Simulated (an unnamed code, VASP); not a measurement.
## One calculation of PtS2, two programs

```xyz
3
Lattice="3.5833 0.0000 0.0000 -1.7916 3.1032 0.0000 0.0000 0.0000 4.6628" Properties=species:S:1:pos:R:3 pbc="T T T"
Pt    0.0043    0.0000    0.0000
S    -0.0818    2.0688    1.2065
S     1.8474    1.0344    3.4564
```

Change from the starting cell: mode 4 frozen in at -0.069 Å and mode 6 at -0.013 Å (largest displacements).

Alike in both runs: task single point; functional PBE; dispersion D3(BJ); k mesh 12 × 12 × 8; occupations gaussian, width 0.03 eV; no spin polarisation.

|  | VASP | unnamed code |
| --- | --- | --- |
| version | VASP 6.6.1 | unnamed code |
| potentials or method | VASP PAW PBE potentials, release 64 (Pt, S) | scalar-relativistic, plane waves, PAW |
| plane-wave cutoff (eV) | 500 | 420 |
| valence electrons in the cell | 22 | 30 |

The unnamed code gave:

```
gap on the k mesh at the Fermi level (eV)                     : none
pressure (GPa)                                                : 0.5
traceless stress, the component that is largest in VASP (GPa) : 4.23
rms of the force components (eV/Å)                            : 0.353
```

What did VASP give for the same quantities?

gap on the k mesh at the Fermi level (eV): none; pressure (GPa): 0.0; traceless stress, the component that is largest in VASP (GPa): 4.19; rms of the force components (eV/Å): 0.349.

Atom by atom the forces differ by 0.020 eV/Å (rms over components). A gap of «none» marks a metal or a gap that the smearing closes. VASP's potentials hold 22 valence electrons a cell and the unnamed code's 30, so a difference there can come from the potentials and not from the codes.

Neither program's run includes spin-orbit coupling.

Time and hardware:

- unnamed code: 23 s of wall time on 1 thread of an AMD EPYC 9R45 (Zen 5), started by `dft run input.yaml --threads 1 --pin off --max-ram 2048MiB --backend cpu --events-out ev --progress --plain --runs-dir out`.

Each run was timed once on a shared host, so it is rough. A time includes anything else that the run computed. The unnamed code was a development build. These times show the scale of the cost.
